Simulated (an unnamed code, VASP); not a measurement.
## One calculation of Ag, two programs

```
Ag
1.0
     0.00000    2.07380    2.07380
     2.07380    0.00000    2.07380
     2.07380    2.07380    0.00000
Ag
1
Direct
  0.50000 0.50000 0.50000
```

Alike in both runs: task single point; functional r2SCAN; k mesh 22 × 22 × 22; occupations gaussian, width 0.1 eV; no spin polarisation.

|  | VASP | unnamed code |
| --- | --- | --- |
| version | VASP 6.6.1 | unnamed code |
| potentials or method | VASP PAW PBE potentials, release 64 (Ag) | scalar-relativistic, plane waves, PAW |
| plane-wave cutoff (eV) | 550 | 500 |
| valence electrons in the cell | 11 | 19 |

```csv
,VASP,unnamed code,unnamed code less VASP
gap on the k mesh at the Fermi level (eV),none,none,-
pressure (GPa),-2.9,-3.0,-0.07
```

VASP's potentials were made for PBE, not for r2SCAN. A gap of «none» marks a metal or a gap that the smearing closes. VASP's potentials hold 11 valence electrons a cell and the unnamed code's 19, so a difference there can come from the potentials and not from the codes.

Cost of the runs:

|  | VASP | unnamed code |
| --- | --- | --- |
| wall time | not given | 43 s |
| run on | 1 core | 1 thread |
| processor | Intel Xeon 8259CL | Arm Neoverse N1 |
| launch command | `mpirun -np 1 vasp_std > vasp.out` | `dft run input.yaml --threads 1 --pin off --max-ram 2560MiB --backend cpu --events-out ev --progress --plain --runs-dir out` |

Each time is that of a single run on a host shared with other jobs, which can slow it. A time includes anything else that the run computed. The unnamed code was a development build. These times show the scale of the cost.
